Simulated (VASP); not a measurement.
# ZnC3 (Fd-3m) in VASP: single point with PBE

Aim: the single point of ZnC3 with PBE.

All numbers are computed with VASP 6.6.1; they aren't measurements. Logs are shortened: lines on timing, memory, paths and dates and some standing lists are left out, and cuts for length are marked.

## Step 1: The cell of the first run

Symmetry: Fd-3m, No. 227, cubic system. The conventional cell has a = 6.810 Å, b = 6.810 Å, c = 6.810 Å, α = 90.00°, β = 90.00°, γ = 90.00°. Within 3.7 Å of Zn (site symmetry -43m) lie 22 C at 2.82 to 3.40 Å and 4 Zn at 2.95 Å. Within 2.0 Å of C (site symmetry -3m) lie 2 C at 1.47 Å. Within 2.0 Å of C (site symmetry -43m) lie 4 C at 1.47 Å.

## Step 2: Single point, PBE

INCAR

```
PREC     = Accurate       # precision mode
ENCUT    = 600            # plane-wave cutoff, eV
EDIFF    = 1E-6           # SCF threshold, eV
ISMEAR   = 0              # smearing method
SIGMA    = 0.1            # smearing width, eV
LREAL    = F              # projectors in reciprocal space
LASPH    = T              # aspherical terms in the spheres
NELM     = 120            # most SCF steps
ALGO     = Normal         # electronic algorithm
ISIF     = 2              # what is computed and relaxed
LWAVE    = F              # write WAVECAR
LCHARG   = F              # write CHGCAR
GGA      = PE             # functional
NBANDS   = 34             # bands
GGA_COMPAT= F
```

KPOINTS

```
regular mesh
0
Gamma
  10 10 10
```

POSCAR

```
ZnC3
1.0
    0.0000000000      3.4049907393      3.4049907393
    3.4049907393      0.0000000000      3.4049907393
    3.4049907393      3.4049907393      0.0000000000
Zn C
2 6
Direct
    0.5000000000      0.5000000000      0.5000000000
    0.7500000000      0.7500000000      0.7500000000
    0.1250000000      0.1250000000      0.1250000000
    0.1250000000      0.1250000000      0.6250000000
    0.1250000000      0.6250000000      0.1250000000
    0.6250000000      0.1250000000      0.1250000000
    0.2500000000      0.2500000000      0.2500000000
    0.0000000000      0.0000000000      0.0000000000
```

Potentials or basis: VASP PAW PBE potentials, release 64 (Zn, C).

Started as:

```bash
cat potpaw_PBE.64/Zn/POTCAR potpaw_PBE.64/C/POTCAR > POTCAR
mpirun -np 1 vasp_std > vasp.out
```

OUTCAR:

```text
PREC = Accurate
   ENCUT = 600
   EDIFF = 1E-6
   ISMEAR = 0
   LREAL = F
   LASPH = T
   NELM = 120
   ISIF = 2
   GGA = PE

 ion  position               nearest neighbor table
   1  0.500  0.500  0.500-   2 2.95   2 2.95   2 2.95   2 2.95
   2  0.750  0.750  0.750-   1 2.95   1 2.95   1 2.95   1 2.95
   3  0.125  0.125  0.125-   7 1.47   8 1.47
   4  0.125  0.125  0.625-   7 1.47   8 1.47
   5  0.125  0.625  0.125-   7 1.47   8 1.47
   6  0.625  0.125  0.125-   7 1.47   8 1.47
   7  0.250  0.250  0.250-   3 1.47   4 1.47   5 1.47   6 1.47
   8  0.000  0.000  0.000-   3 1.47   4 1.47   5 1.47   6 1.47

  LATTYP: Found a face centered cubic cell.
 ALAT       =     6.8099814786

  Lattice vectors:

 A1 = (   0.0000000000,   3.4049907393,   3.4049907393)
 A2 = (   3.4049907393,   0.0000000000,   3.4049907393)
 A3 = (   3.4049907393,   3.4049907393,   0.0000000000)

Analysis of symmetry for initial positions (statically):
=====================================================================
 Subroutine PRICEL returns:
 Original cell was already a primitive cell.

 Routine SETGRP: Setting up the symmetry group for a
 face centered cubic supercell.

 Subroutine GETGRP returns: Found 48 space group operations
 (whereof 24 operations were pure point group operations)
 out of a pool of 48 trial point group operations.

The static configuration has the point symmetry T_d .
 The point group associated with its full space group is O_h .

Analysis of symmetry for dynamics (positions and initial velocities):
=====================================================================
 Subroutine PRICEL returns:
 Original cell was already a primitive cell.

 Routine SETGRP: Setting up the symmetry group for a
 face centered cubic supercell.

 Subroutine GETGRP returns: Found 48 space group operations
 (whereof 24 operations were pure point group operations)
 out of a pool of 48 trial point group operations.

The dynamic configuration has the point symmetry T_d .
 The point group associated with its full space group is O_h .

 Subroutine INISYM returns: Found 48 space group operations
 (whereof 24 operations are pure point group operations),
 and found     1 'primitive' translations

----------------------------------------------------------------------------------------

                                     Primitive cell

[... 106 lines left out ...]
   IBRION =     -1    ionic relax: 0-MD 1-quasi-New 2-CG
   NFREE  =      0    steps in history (QN), initial steepest desc. (CG)
   ISIF   =      2    stress and relaxation
   ISYM   =      2    0-nonsym 1-usesym 2-fastsym
   POTIM  = 0.5000    time-step for ionic-motion
   TEBEG  =    0.0;   TEEND  =   0.0 temperature during run
   PSTRESS=    0.0 pullay stress
   NELECT =      48.0000    total number of electrons
   NUPDOWN=      -1.0000    fix difference up-down
   EMIN   =  10.00;   EMAX   =-10.00  energy-range for DOS
   EFERMI =   0.00;   METHOD = LEGACY
   ISMEAR =     0;   SIGMA  =   0.10  broadening in eV -4-tet -1-fermi 0-gaus
   EFERMI_NEDOS =   21; number of points for ismear=-14 and -15
   IALGO  =     38    algorithm
   IMIX   =      4    mixing-type and parameters
     AMIX     =   0.40;   BMIX     =  1.00
     AMIX_MAG =   1.60;   BMIX_MAG =  1.00
  volume/ion in A,a.u.               =       9.87        66.60
  Fermi-wavevector in a.u.,A,eV,Ry     =   1.386849  2.620765 26.168783  1.923351
  Thomas-Fermi vector in A             =   2.511126
   LORBIT       =      0    0 simple, 1 ext, 2 COOP (PROOUT), +10 PAW based schemes
   GGA     = PE    functional components
   LHFCALC =     F    Hartree Fock is set to
   AEXX    =    0.0000 exact exchange contribution
   IVDW    =     0    specifies the selected vdW correction
   LEPSILON=     F    determine dielectric tensor
   LRPA    =     F    only Hartree local field effects (RPA)
 non-spin polarized calculation
 Gauss-broadening in eV      SIGMA  =   0.10
  energy-cutoff  :      600.00
  volume of cell :       78.95
 maximum number of plane-waves:      2685
   NGX = 19   NGY = 19   NGZ = 19

 number of electron      48.0000021 magnetization

 Free energy of the ion-electron system (eV)
  ---------------------------------------------------
  ext. energy  EPLUGINS =         0.00000000
  ---------------------------------------------------
  free energy    TOTEN  =       -41.96084229 eV

  energy without entropy =      -41.94549325  energy(sigma->0) =      -41.95316777

 E-fermi :   5.1360     XC(G=0): -11.5183

 val. band max:        5.1350966988   @ k =   0.5000   0.4000   0.1000
 cond. band min:       5.1425049245   @ k =  -0.4000   0.4000   0.2000
 fundamental gap:      0.0074082257
 Fermi energy:         5.1360237627

 k-point     1 :       0.0000    0.0000    0.0000
  band No.  band energies     occupation
      1     -14.2511      2.00000
      2     -11.0743      2.00000
      3      -7.1020      2.00000
      4      -7.1020      2.00000
      5      -7.1020      2.00000
      6      -4.5582      2.00000
[... 877 lines left out ...]
     33      12.9091      0.00000
     34      13.1104      0.00000

 [... further k-points ...]

------------------------ aborting loop because EDIFF is reached ----------------------------------------

  FORCE on cell =-STRESS in cart. coord.  units (eV):
  Direction    XX          YY          ZZ          XY          YZ          ZX
  --------------------------------------------------------------------------------------
  -------------------------------------------------------------------------------------
  Total       -0.0124584     -0.0124584     -0.0124584      0.0000000      0.0000000      0.0000000
  in kB       -0.2528105     -0.2528105     -0.2528105      0.0000000      0.0000000      0.0000000
  external PRESSURE =      -0.2528105 kB  Pullay stress =       0.0000000 kB

 VOLUME and BASIS-vectors are now :
 -----------------------------------------------------------------------------
  energy-cutoff  :      600.00
  volume of cell :       78.95
      direct lattice vectors                 reciprocal lattice vectors
     0.000000000  3.404990739  3.404990739    -0.146843277  0.146843277  0.146843277
     3.404990739  0.000000000  3.404990739     0.146843277 -0.146843277  0.146843277
     3.404990739  3.404990739  0.000000000     0.146843277  0.146843277 -0.146843277

 POSITION                                       TOTAL-FORCE (eV/Angst)
 -----------------------------------------------------------------------------------
      3.40499      3.40499      3.40499         0.000000     -0.000000      0.000000
      5.10749      5.10749      5.10749        -0.000000      0.000000     -0.000000
      0.85125      0.85125      0.85125         0.000000     -0.000000     -0.000000
      2.55374      2.55374      0.85125         0.000000     -0.000000     -0.000000
      2.55374      0.85125      2.55374         0.000000     -0.000000     -0.000000
      0.85125      2.55374      2.55374         0.000000     -0.000000     -0.000000
      1.70250      1.70250      1.70250        -0.000000     -0.000000     -0.000000
      0.00000      0.00000      0.00000         0.000000      0.000000      0.000000
 -----------------------------------------------------------------------------------
    total drift:                               -0.000000     -0.000000      0.000000

  FREE ENERGIE OF THE ION-ELECTRON SYSTEM (eV)
  ---------------------------------------------------
  free  energy   TOTEN  =       -41.9608422943 eV

  energy  without entropy=      -41.9454932521  energy(sigma->0) =      -41.95316777
```

OSZICAR:

```text
N       E                     dE             d eps       ncg     rms          rms(c)
DAV:   1     0.399112702498E+03    0.39911E+03   -0.24508E+04  3196   0.196E+03
DAV:   2     0.515803786661E+01   -0.39395E+03   -0.36520E+03  3324   0.433E+02
DAV:   3    -0.440993334937E+02   -0.49257E+02   -0.46245E+02  3774   0.141E+02
DAV:   4    -0.463572432177E+02   -0.22579E+01   -0.22005E+01  3788   0.286E+01
DAV:   5    -0.464212670878E+02   -0.64024E-01   -0.63910E-01  4210   0.480E+00    0.104E+01
DAV:   6    -0.420752618302E+02    0.43460E+01   -0.75538E+00  4780   0.486E+01    0.656E+00
DAV:   7    -0.419688412407E+02    0.10642E+00   -0.24192E+00  3772   0.125E+01    0.299E+00
DAV:   8    -0.419638556044E+02    0.49856E-02   -0.95834E-02  3892   0.182E+00    0.136E+00
DAV:   9    -0.419607655401E+02    0.30901E-02   -0.68668E-03  3794   0.526E-01    0.113E-01
DAV:  10    -0.419608198766E+02   -0.54337E-04   -0.39486E-04  4100   0.117E-01    0.548E-02
DAV:  11    -0.419608443891E+02   -0.24512E-04   -0.44269E-05  4116   0.436E-02    0.999E-03
DAV:  12    -0.419608422213E+02    0.21678E-05   -0.51526E-06  3444   0.145E-02    0.284E-03
DAV:  13    -0.419608422943E+02   -0.72956E-07   -0.16471E-06  2782   0.697E-03
   1 F= -.41960842E+02 E0= -.41953168E+02  d E =-.153490E-01
```

stdout:

```text
POSCAR found type information on POSCAR ZnC
 POSCAR found :  2 types and       8 ions
 scaLAPACK will be used
 LDA part: xc-table for (Slater+PW92), standard interpolation
 POSCAR, INCAR and KPOINTS ok, starting setup
 FFT: planning ... GRIDC
 FFT: planning ... GRID_SOFT
 FFT: planning ... GRID
 WAVECAR not read
 entering main loop
```

Wall time 3.6 min (1 thread of Intel Xeon 8481C, shared host); peak memory 0.3 GiB.

What came out:

```yaml
Free_energy: -41.9608 eV
Pressure: 0.0 GPa
Band_gap_on_the_k_mesh: zero (bands 24 and 25 overlap by 0.11 eV)
```

Levels at points of the mesh, in eV from the Fermi level:
```
           k point  band 21  band 22  band 23  band 24  band 25  band 26  band 27  band 28
(0.00, 0.00, 0.00)    -2.82    -0.96    -0.96    -0.96     1.55     1.55     1.55     2.34
(0.50, 0.00, 0.00)    -3.18    -2.06    -1.63    -1.63     0.43     0.82     0.82     2.45
(0.50, 0.50, 0.00)    -2.29    -2.29    -0.89    -0.89     1.09     1.09     1.46     1.46
```
